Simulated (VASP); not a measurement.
Input of a VASP 6.6.1 run:

POSCAR

```
CsCl
1.0
    0.0000000000      3.7662089423      4.1279019872
    3.7662089423      0.0000000000      4.1279019872
    3.7662089423      3.7662089423      0.0000000000
Cs Cl
1 1
Direct
    0.0000000000      0.0000000000      0.0000000000
    0.2500000000      0.2500000000      0.2500000000
```

File INCAR.step1:

```
SYSTEM = CsCl
PREC = Accurate
ENCUT = 550
ISMEAR = 0
SIGMA = 0.01
LREAL = .False.
LASPH = .True.
NELM = 120
NBANDS = 15
GGA = PE
ALGO = Normal
EDIFF = 1E-5
LWAVE = .True.
LCHARG = .False.
GGA_COMPAT = .False.
```

The input INCAR.step2:

```
SYSTEM = CsCl
PREC = Accurate
ENCUT = 550
EDIFF = 1E-6
ISMEAR = 0
SIGMA = 0.01
LREAL = .False.
LASPH = .True.
NELM = 120
ALGO = Normal
ISIF = 2
LWAVE = .False.
LCHARG = .False.
METAGGA = R2SCAN
LMIXTAU = .True.
NBANDS = 15
ISTART = 1
GGA_COMPAT = .False.
```

KPOINTS

```
regular mesh
0
Gamma
  6 6 6
  0 0 0
```

Potentials or basis: VASP PAW PBE potentials, release 64 (Cs_sv, Cl).

Launch:

```console
$ cat potpaw_PBE.64/Cs_sv/POTCAR potpaw_PBE.64/Cl/POTCAR > POTCAR
$ cp INCAR.step1 INCAR
$ mpirun -np 1 vasp_std > vasp.out
$ cp INCAR.step2 INCAR
$ mpirun -np 1 vasp_std > vasp.out
```

Question: What does it give for the band gap on the k mesh?

Answer: 4.93 eV (least direct gap 5.17 eV).

Question: Estimate the pressure.

Answer: 0.1 GPa.

Caveat: the cell differs from its parent crystal (epitaxial xy strain -3.6%); the PAW data sets were made with another functional, which shifts forces and pressure a little; spin-orbit coupling is left out, which moves the levels of the heavy elements. A k mesh can miss the band edges.

Time and hardware: the r2SCAN single point behind this (2 atoms in its input) took 13 min of wall time on one MPI rank of AMD EPYC 7R13. The host was shared, so the time is rough.
